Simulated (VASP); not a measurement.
Set up this calculation in VASP 6.6.1, as the native input.

```
Task                   : single point
Functional             : PBE
Potentials or basis    : VASP PAW PBE potentials, release 64 (Sc_sv, Ga_d, N)
Cutoff                 : 600 eV
k mesh                 : 6 × 6 × 2
Occupations            : gaussian, width 0.1 eV
Spin                   : no spin polarisation
Dipole correction      : no
Further INCAR settings : ALGO = Normal; EDIFF = 1e-06; NBANDS = 39
```

The structure of ScGa3N2 lies in POSCAR:

```
ScGa3N2
1.0
    3.2263498860      0.0000000000      0.0000000000
   -1.6131749430      2.7941009628      0.0000000000
    0.0000000000      0.0000000000      8.7036621440
Sc Ga N
1 3 2
Direct
    0.0000000000      0.0000000000      0.0000000000
    0.0000000000      0.0000000000      0.5000000000
    0.6666666667      0.3333333333      0.2829193437
    0.3333333333      0.6666666667      0.7170806563
    0.3333333333      0.6666666667      0.1426575759
    0.6666666667      0.3333333333      0.8573424241
```

The cell was generated, and may not be a known phase.

These files were run (other wordings do the same):

INCAR

```
SYSTEM = ScGa3N2
PREC     = Accurate       ! precision mode
ENCUT    = 600            ! plane-wave cutoff, eV
EDIFF    = 1E-6           ! SCF threshold, eV
ISMEAR   = 0              ! smearing method
SIGMA    = 0.1            ! smearing width, eV
LREAL    = .FALSE.        ! projectors in reciprocal space
LASPH    = .TRUE.         ! aspherical terms in the spheres
NELM     = 120            ! most SCF steps
ALGO     = Normal         ! electronic algorithm
ISIF     = 2              ! what is computed and relaxed
LWAVE    = .FALSE.        ! write WAVECAR
LCHARG   = .FALSE.        ! write CHGCAR
GGA      = PE             ! functional
NBANDS   = 39             ! bands
GGA_COMPAT= .FALSE.
```

KPOINTS

```
Automatic mesh
0
G
  6 6 2
  0 0 0
```

Potentials or basis: VASP PAW PBE potentials, release 64 (Sc_sv, Ga_d, N).

Run with:

```console
$ cat potpaw_PBE.64/Sc_sv/POTCAR potpaw_PBE.64/Ga_d/POTCAR potpaw_PBE.64/N/POTCAR > POTCAR
$ mpirun -np 1 vasp_std > vasp.out
```

Results of the run:

```
Pressure               : 1.2 GPa
Largest force          : 0.568 eV/Å
Band gap on the k mesh : zero (bands 30 and 31 overlap by 2.76 eV)
```

Caveat: the k points lie up to 0.37 Å⁻¹ apart, too coarse for converged energies and pressures of a metal.

Run time: 110 s on 1 thread of Intel(R) Xeon(R) Processor (Emerald Rapids) (shared host), peak memory 0.24 GiB.
